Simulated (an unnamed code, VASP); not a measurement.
TePtSe in VASP and in the unnamed code

File POSCAR:

```
TePtSe
1.0
    3.8501958170      0.0000000000      0.0000000000
   -1.9250979085      3.3343673871      0.0000000000
    0.0000000000      0.0000000000     30.2943254080
Pt Se Te
1 1 1
Direct
    0.0000000000      0.0000000000      0.2982886561
    0.3333333333      0.6666666667      0.3412690710
    0.6666666667      0.3333333333      0.2516982964
```

File INCAR.step1:

```
SYSTEM = TePtSe
  PREC = Accurate
  ENCUT = 520
  EDIFF = 1E-5
  ISMEAR = 0
  SIGMA = 0.01
  LREAL = .False.
  LASPH = .True.
  NELM = 80
  ALGO = Normal
  ISIF = 2
  LWAVE = .True.
  LDIPOL = .True.
  IDIPOL = 3
  DIPOL = 0.5 0.5 0.297
  NBANDS = 18
  GGA = PE
```

File INCAR.step2:

```
SYSTEM = TePtSe
  PREC = Accurate
  ENCUT = 520
  EDIFF = 1E-6
  ISMEAR = 0
  SIGMA = 0.01
  LREAL = .False.
  LASPH = .True.
  NELM = 80
  ALGO = Normal
  ISIF = 2
  LWAVE = .False.
  LCHARG = .True.
  LDIPOL = .True.
  IDIPOL = 3
  DIPOL = 0.5 0.5 0.297
  GGA = PE
  LHFCALC = .True.
  HFSCREEN = 0.2079
  PRECFOCK = Normal
  LELF = .True.
  LVHAR = .True.
  LVACPOTAV = .True.
  NBANDS = 18
  ISTART = 1
```

KPOINTS

```
regular mesh
0
Gamma
  6 6 1
  0 0 0
```

Input for the unnamed code:

```yaml
crystal:
  lattice:
    - [3.850195817, 0.0, 0.0]
    - [-1.9250979085, 3.3343673871, 0.0]
    - [0.0, 0.0, 30.294325408]
  atoms:
    - { symbol: Pt, position: [0.0, 0.0, 0.2982886561] }
    - { symbol: Se, position: [0.3333333333, 0.6666666667, 0.341269071] }
    - { symbol: Te, position: [0.6666666667, 0.3333333333, 0.2516982964] }
  periodic: [true, true, false]
kpoints:
  mp_grid: { grid: [6, 6, 1] }
  band_path:
    path:
      - [0.0, 0.0, 0.0]
      - [0.5, 0.0, 0.0]
      - [0.3333333333, 0.3333333333, 0.0]
      - [0.2, 0.0, 0.0]
      - [0.270833, 0.270833, 0.0]
    npoints: 1
hamiltonian:
  xc: hse06
scf:
  occupations: { method: fixed }
  n_extra_bands: 4
output:
  forces: true
  stress: true
  eigenvalues: true
```

Alike in both runs: task single point; functional HSE06; k mesh 6 × 6 × 1; no spin polarisation.

```csv
,VASP,unnamed code
version,VASP 6.6.1,unnamed code
potentials or method,"VASP PAW PBE potentials, release 64 (Pt, Se, Te)","plane waves, PAW"
plane-wave cutoff (eV),520,420
occupations,"gaussian, width 0.01 eV",fixed
valence electrons in the cell,22,50
```

The unnamed code gave:

```
gap on the k mesh at the Fermi level (eV) : 1.51
rms of the force components (eV/Å)        : 0.131
```

Task: What did VASP give for the same quantities?

Result: gap on the k mesh at the Fermi level (eV): 1.50; rms of the force components (eV/Å): 0.147.

Atom by atom the forces differ by 0.019 eV/Å (rms over components). VASP's potentials hold 22 valence electrons a cell and the unnamed code's 50, so a difference there can come from the potentials and not from the codes. The unnamed code's warnings: stress exchange threshold loose, stress scf threshold loose.

Neither program's run includes spin-orbit coupling.

Run times:

- unnamed code: 189 s of wall time on 4 threads of an Arm Neoverse V2, started by `dft run input.yaml --threads 4 --pin off --max-ram 5529MiB --backend cpu --events-out ev --progress --plain --runs-dir out`.

Each run was timed once on a shared host, so it is rough. A run may also have computed things that aren't shown. The unnamed code was a development build.
